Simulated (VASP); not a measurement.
# HfB2N4 (Amm2) in VASP: notebook, part 2 of 2

VASP 6.6.1. Earlier steps stand in the parts before.

**4. Single point, PBE**

INCAR

```
PREC = Accurate
ENCUT = 600
EDIFF = 1E-6
ISMEAR = 0
SIGMA = 0.1
LREAL = False
LASPH = True
NELM = 120
ALGO = Normal
ISIF = 2
LWAVE = False
LCHARG = False
GGA = PE
NBANDS = 27
GGA_COMPAT = False
```

KPOINTS

```
Automatic mesh
0
Gamma
  6 4 4
```

POSCAR

```
HfB2N4
1.0
    2.9440976567      0.0000000000      0.0000000000
    0.0000000000      4.3560409340      2.2812905404
    0.0000000000     -4.3560409340      2.2812905404
Hf B N
1 2 4
Direct
    0.0000000000      0.3304859045      0.3304859045
    0.5000000000      0.6959236025      0.0517099110
    0.5000000000      0.0517099110      0.6959236025
    0.0000000000      0.6780689024      0.8560826280
    0.0000000000      0.8560826280      0.6780689024
    0.5000000000      0.0378358233      0.3821570716
    0.5000000000      0.3821570716      0.0378358233
```

Potentials or basis: VASP PAW PBE potentials, release 64 (Hf_pv, B, N).

Started as:

```
$ cat potpaw_PBE.64/Hf_pv/POTCAR potpaw_PBE.64/B/POTCAR potpaw_PBE.64/N/POTCAR > POTCAR
$ mpirun -np 1 vasp_std > vasp.out
```

OUTCAR:

```text
PREC = Accurate
   ENCUT = 600
   EDIFF = 1E-6
   ISMEAR = 0
   LREAL = False
   LASPH = True
   NELM = 120
   ISIF = 2
   GGA = PE

 ion  position               nearest neighbor table
   1  0.000  0.330  0.330-   5 2.14   4 2.14   6 2.17   7 2.17   6 2.17   7 2.17   5 2.69   4 2.69
                             2 2.98   3 2.98   3 2.98   2 2.98
   2  0.500  0.696  0.052-   7 1.51   6 1.53   4 1.73   4 1.73   1 2.98   1 2.98
   3  0.500  0.052  0.696-   6 1.51   7 1.53   5 1.73   5 1.73   1 2.98   1 2.98
   4  0.000  0.678  0.856-   5 1.55   2 1.73   2 1.73   1 2.14   1 2.69
   5  0.000  0.856  0.678-   4 1.55   3 1.73   3 1.73   1 2.14   1 2.69
   6  0.500  0.038  0.382-   3 1.51   2 1.53   1 2.17   1 2.17
   7  0.500  0.382  0.038-   2 1.51   3 1.53   1 2.17   1 2.17

  LATTYP: Found a base centered orthorhombic cell.
 ALAT       =     4.5625810808
 B/A-ratio  =     1.9094634624
 C/A-ratio  =     0.6452702110

  Lattice vectors:

 A1 = (   0.0000000000,   4.3560409340,   2.2812905404)
 A2 = (   0.0000000000,  -4.3560409340,   2.2812905404)
 A3 = (   2.9440976567,   0.0000000000,   0.0000000000)

Analysis of symmetry for initial positions (statically):
=====================================================================
 Subroutine PRICEL returns:
 Original cell was already a primitive cell.

 Routine SETGRP: Setting up the symmetry group for a
 base centered orthorhombic supercell.

 Subroutine GETGRP returns: Found  4 space group operations
 (whereof  4 operations were pure point group operations)
 out of a pool of  8 trial point group operations.

The static configuration has the point symmetry C_2v.

Analysis of symmetry for dynamics (positions and initial velocities):
=====================================================================
 Subroutine PRICEL returns:
 Original cell was already a primitive cell.

 Routine SETGRP: Setting up the symmetry group for a
 base centered orthorhombic supercell.

 Subroutine GETGRP returns: Found  4 space group operations
 (whereof  4 operations were pure point group operations)
 out of a pool of  8 trial point group operations.

The dynamic configuration has the point symmetry C_2v.

 Subroutine INISYM returns: Found  4 space group operations
 (whereof  4 operations are pure point group operations),
 and found     1 'primitive' translations

----------------------------------------------------------------------------------------

                                     Primitive cell

  volume of cell :      58.5133

  direct lattice vectors                    reciprocal lattice vectors
     2.944097657  0.000000000  0.000000000     0.339662646  0.000000000  0.000000000
     0.000000000  4.356040934  2.281290540     0.000000000  0.114783127  0.219174187
     0.000000000 -4.356040934  2.281290540     0.000000000 -0.114783127  0.219174187

  length of vectors
     2.944097657  4.917253212  4.917253212     0.339662646  0.247411581  0.247411581

  position of ions in fractional coordinates (direct lattice)
     0.000000000  0.330485905  0.330485905
     0.500000000  0.695923603  0.051709911
     0.500000000  0.051709911  0.695923603
     0.000000000  0.678068902  0.856082628
     0.000000000  0.856082628  0.678068902
[... 44 lines left out ...]
  0.500000  0.000000  0.000000      1.000000
  0.000000  0.250000  0.000000      4.000000
  0.166667  0.250000  0.000000      8.000000
[... 16 lines left out ...]
  0.333333 -0.250000  0.250000      4.000000
  0.500000 -0.250000  0.250000      2.000000
 [... further k-points ...]
   k-points           NKPTS =     28   k-points in BZ     NKDIM =     28   number of bands    NBANDS=     27
   number of dos      NEDOS =    301   number of ions     NIONS =      7
   total plane-waves  NPLWV =  38400
   dimension x,y,z NGX =    24 NGY =   40 NGZ =   40
   dimension x,y,z NGXF=    48 NGYF=   80 NGZF=   80
   ions per type =               1   2   4
   NGX,Y,Z   is equivalent  to a cutoff of  13.55, 13.52, 13.52 a.u.
   NGXF,Y,Z  is equivalent  to a cutoff of  27.10, 27.05, 27.05 a.u.
 SYSTEM =  unknown system
   PREC   = accura    normal or accurate (medium, high low for compatibility)
   ISTART =      0    job   : 0-new  1-cont  2-samecut
   ICHARG =      2    charge: 1-file 2-atom 10-const
   ISPIN  =      1    spin polarized calculation?
   LNONCOLLINEAR =      F non collinear calculations
   LSORBIT =      F    spin-orbit coupling
   LASPH  =      T    aspherical Exc in radial PAW
   ENCUT  =  600.0 eV  44.10 Ry    6.64 a.u.   5.88  9.82  9.82*2*pi/ulx,y,z
   NELM   =    120;   NELMIN=  2; NELMDL= -5     # of ELM steps
   EDIFF  = 0.1E-05   stopping-criterion for ELM
   LREAL  =      F    real-space projection
   EDIFFG = 0.1E-04   stopping-criterion for IOM
   NSW    =      0    number of steps for IOM
   IBRION =     -1    ionic relax: 0-MD 1-quasi-New 2-CG
   NFREE  =      0    steps in history (QN), initial steepest desc. (CG)
   ISIF   =      2    stress and relaxation
   ISYM   =      2    0-nonsym 1-usesym 2-fastsym
   POTIM  = 0.5000    time-step for ionic-motion
   TEBEG  =    0.0;   TEEND  =   0.0 temperature during run
   PSTRESS=    0.0 pullay stress
   NELECT =      36.0000    total number of electrons
   NUPDOWN=      -1.0000    fix difference up-down
   EMIN   =  10.00;   EMAX   =-10.00  energy-range for DOS
   EFERMI =   0.00;   METHOD = LEGACY
   ISMEAR =     0;   SIGMA  =   0.10  broadening in eV -4-tet -1-fermi 0-gaus
   EFERMI_NEDOS =   21; number of points for ismear=-14 and -15
   IALGO  =     38    algorithm
   IMIX   =      4    mixing-type and parameters
     AMIX     =   0.40;   BMIX     =  1.00
     AMIX_MAG =   1.60;   BMIX_MAG =  1.00
  volume/ion in A,a.u.               =       8.36        56.41
  Fermi-wavevector in a.u.,A,eV,Ry     =   1.392379  2.631214 26.377871  1.938719
  Thomas-Fermi vector in A             =   2.516127
   LORBIT       =      0    0 simple, 1 ext, 2 COOP (PROOUT), +10 PAW based schemes
   GGA     = PE    functional components
   LHFCALC =     F    Hartree Fock is set to
   AEXX    =    0.0000 exact exchange contribution
   IVDW    =     0    specifies the selected vdW correction
   LEPSILON=     F    determine dielectric tensor
   LRPA    =     F    only Hartree local field effects (RPA)
 non-spin polarized calculation
 Gauss-broadening in eV      SIGMA  =   0.10
  energy-cutoff  :      600.00
  volume of cell :       58.51
 maximum number of plane-waves:      1968
 NGX is ok and might be reduce to    24

 number of electron      35.9999998 magnetization

 Free energy of the ion-electron system (eV)
  ---------------------------------------------------
  ext. energy  EPLUGINS =         0.00000000
  ---------------------------------------------------
  free energy    TOTEN  =       -62.03898892 eV

  energy without entropy =      -62.03898892  energy(sigma->0) =      -62.03898892

 E-fermi :   6.6998     XC(G=0): -12.1438

 val. band max:        6.1951007682   @ k =   0.0000   0.5000   0.5000
 cond. band min:       7.3281444854   @ k =   0.0000   0.0000   0.0000
 fundamental gap:      1.1330437172
 Fermi energy:         6.6998304501

 k-point     1 :       0.0000    0.0000    0.0000
  band No.  band energies     occupation
      1     -24.1859      2.00000
      2     -23.8084      2.00000
      3     -23.7165      2.00000
      4     -12.9676      2.00000
      5      -9.5869      2.00000
      6      -8.1461      2.00000
[... 709 lines left out ...]
     26      15.5225      0.00000
     27      16.3826      0.00000

 [... further k-points ...]

------------------------ aborting loop because EDIFF is reached ----------------------------------------

  FORCE on cell =-STRESS in cart. coord.  units (eV):
  Direction    XX          YY          ZZ          XY          YZ          ZX
  --------------------------------------------------------------------------------------
  -------------------------------------------------------------------------------------
  Total       -0.3239460     -0.9048020     -0.3489677      0.0000000      0.0000000      0.0000000
  in kB       -8.8700974    -24.7747555     -9.5552269      0.0000000      0.0000000      0.0000000
  external PRESSURE =     -14.4000266 kB  Pullay stress =       0.0000000 kB

 VOLUME and BASIS-vectors are now :
 -----------------------------------------------------------------------------
  energy-cutoff  :      600.00
  volume of cell :       58.51
      direct lattice vectors                 reciprocal lattice vectors
     2.944097657  0.000000000  0.000000000     0.339662646  0.000000000  0.000000000
     0.000000000  4.356040934  2.281290540     0.000000000  0.114783127  0.219174187
     0.000000000 -4.356040934  2.281290540     0.000000000 -0.114783127  0.219174187

 POSITION                                       TOTAL-FORCE (eV/Angst)
 -----------------------------------------------------------------------------------
      0.00000      0.00000      1.50787         0.000000     -0.000000     -0.090419
      1.47205      2.80622      1.70557         0.000000      0.130940      0.034826
      1.47205     -2.80622      1.70557         0.000000     -0.130940      0.034826
      0.00000     -0.77544      3.49985         0.000000      0.241158     -0.013876
      0.00000      0.77544      3.49985         0.000000     -0.241158     -0.013876
      1.47205     -1.49988      0.95813         0.000000      0.264906      0.024260
      1.47205      1.49988      0.95813         0.000000     -0.264906      0.024260
 -----------------------------------------------------------------------------------
    total drift:                                0.000000     -0.000000     -0.000162

  FREE ENERGIE OF THE ION-ELECTRON SYSTEM (eV)
  ---------------------------------------------------
  free  energy   TOTEN  =       -62.0389889249 eV

  energy  without entropy=      -62.0389889249  energy(sigma->0) =      -62.03898892
```

Wall time 66 s (1 thread of Intel Xeon (Emerald Rapids), shared host); peak memory 0.22 GiB.

Results:

| Property | Result |
| --- | --- |
| Free energy | -62.0390 eV |
| Pressure | -1.4 GPa |
| Largest force | 0.266 eV/Å |
| Band gap on the k mesh | 1.13 eV (least direct gap 1.41 eV) |

Forces in eV/Å, atoms in the order of the input:
```
Hf   0.000  0.000 -0.090
B    0.000  0.131  0.035
B    0.000 -0.131  0.035
N    0.000  0.241 -0.014
N    0.000 -0.241 -0.014
N    0.000  0.265  0.024
N    0.000 -0.265  0.024
```

Caveat: spin-orbit coupling is left out, which moves the levels of the heavy elements.

**5. Summary**

```csv
cell,k mesh,smearing,gap on the mesh (eV),pressure (GPa),largest force (eV/Å)
"a = 2.946, b = 4.910, c = 4.910 Å, angles 124.5, 90.0, 90.0°, 7 atoms, atomic positions A",6 × 4 × 4,gaussian 0.1 eV,1.17,-1.3,0.12
"a = 3.525, b = 6.645, c = 6.645 Å, angles 23.5, 90.0, 90.0°, 7 atoms, atomic positions B",5 × 5 × 5,gaussian 0.2 eV,none,-1.2,0.12
"a = 2.944, b = 4.917, c = 4.917 Å, angles 124.7, 90.0, 90.0°, 7 atoms, atomic positions C",6 × 4 × 4,gaussian 0.1 eV,1.13,-1.4,0.27
```

Alike in all rows: task single point; level PBE; potentials or basis VASP PAW PBE potentials, release 64 (Hf_pv, B, N); no spin polarisation; cutoff (eV) 600.

Caveats: some runs use coarse meshes; spin-orbit coupling is left out, which moves the levels of the heavy elements.

Absolute energies hang on the potentials; compare differences alone.

The gap in the log of VASP goes by the Fermi energy; the results here count the filled bands.